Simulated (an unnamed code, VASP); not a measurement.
## Two plane-wave programs on Cu

The input INCAR:

```
PREC = Accurate ; ENCUT = 700
EDIFF = 1E-6 ; ISMEAR = 0
SIGMA = 0.1 ; LREAL = False
LASPH = True ; NELM = 120
ALGO = Normal ; ISIF = 2
LWAVE = False ; LCHARG = False
GGA = CA ; NBANDS = 16
GGA_COMPAT = False
```

The input KPOINTS:

```
Automatic mesh
0
Gamma
  20 20 20
```

File POSCAR:

```
Cu
1.0
    0.0000000000      1.7230692117      1.7230692117
    1.7230692117      0.0000000000      1.7230692117
    1.7230692117      1.7230692117      0.0000000000
Cu
1
Direct
    0.0000000000      0.0000000000      0.0000000000
```

Input for the unnamed code:

```yaml
crystal:
  lattice:
    - [0.0, 1.7230692117, 1.7230692117]
    - [1.7230692117, 0.0, 1.7230692117]
    - [1.7230692117, 1.7230692117, 0.0]
  atoms:
    - { symbol: Cu, position: [0.0, 0.0, 0.0] }
basis:
  ecutwfc: 420
kpoints:
  mp_grid: { grid: [20, 20, 20] }
hamiltonian:
  xc: lda
  pseudopotentials: { kind: paw, paw: { folder: soft_1 } }
scf:
  occupations: { method: gaussian, width: 0.1 }
output:
  forces: true
  stress: true
  eigenvalues: true
```

Alike in both runs: task single point; functional LDA; k mesh 20 × 20 × 20; occupations gaussian, width 0.1 eV; no spin polarisation.

|  | VASP | unnamed code |
| --- | --- | --- |
| version | VASP 6.6.1 | unnamed code |
| potentials or method | VASP PAW LDA potentials, release 64 (Cu_sv_GW), cutoff 700 eV | scalar-relativistic, plane waves, PAW |
| valence electrons in the cell | 19 | 19 |

VASP gave:

```
gap on the k mesh at the Fermi level (eV) : none
pressure (GPa)                            : 9.1
```

**Question.** Estimate the unnamed code's values.

**Answer.** gap on the k mesh at the Fermi level (eV): none; pressure (GPa): 13.6.

LDA's correlation is that of Perdew and Zunger in VASP and of Perdew and Wang (1992) in the unnamed code. A gap of «none» marks a metal or a gap that the smearing closes. One of these differences is far larger than is usual between the two programs; its cause wasn't traced.

How long it took:

|  | unnamed code | VASP |
| --- | --- | --- |
| wall time | 0.96 s | not given |
| run on | 4 threads | 1 core |
| processor | AMD EPYC 7R43 (Zen 3) | Intel Xeon Platinum 8375C (Ice Lake) |
| launch command | `dft run input.yaml --threads 4 --pin off --max-ram 10240MiB --backend cpu --events-out ev --progress --plain --runs-dir out` | `mpirun -np 1 vasp_std > vasp.out` |

Each time is that of a single run on a shared host, so it is rough. A time includes anything else that the run computed. The unnamed code was a development build.
